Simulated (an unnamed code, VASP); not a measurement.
# PbSe: VASP and the unnamed code over several settings

```
Pb Se
1.0
     3.78432    0.00000    0.00000
     0.00000    3.78432    0.00000
     0.00000    0.00000    3.78432
Pb Se
1 1
Direct
  0.00000 0.00000 0.00000
  0.50000 0.50000 0.50000
```

Single points on this cell with VASP 6.6.1 and the unnamed code. Each row is one pair of runs. Alike in all rows: spin: off; k mesh: 4 × 4 × 4; smearing: fermi-dirac, width 0.05 eV; VASP's potentials, cutoff: VASP PAW PBE potentials, release 64 (Pb_d, Se), 520 eV.

```csv
level,"unnamed code's potentials, cutoff","gap on the k mesh at the Fermi level (eV), VASP","gap on the k mesh at the Fermi level (eV), the unnamed code","pressure (GPa), VASP","pressure (GPa), the unnamed code"
r2SCANh,"unnamed-code PAW, 500 eV",none,none,-0.9,-0.8
HF,"unnamed-code PAW, 420 eV",4.32,4.05,4.8,5.8
PBE-based screened hybrid,"unnamed-code PAW, 420 eV",none,?,0.1,?
```

**Question.** Fill in what the unnamed code gave in row 3.

**Answer.** gap on the k mesh at the Fermi level (eV): none; pressure (GPa): 0.2.

VASP's potentials hold 20 valence electrons a cell and the unnamed code's 30, so a difference there can come from the potentials and not from the codes.

A gap of «none» marks a metal or a gap that the smearing closes.

The k mesh is coarse in some rows, so the values compare programs but aren't converged. Neither program's run includes spin-orbit coupling.

The unnamed code was a development build.
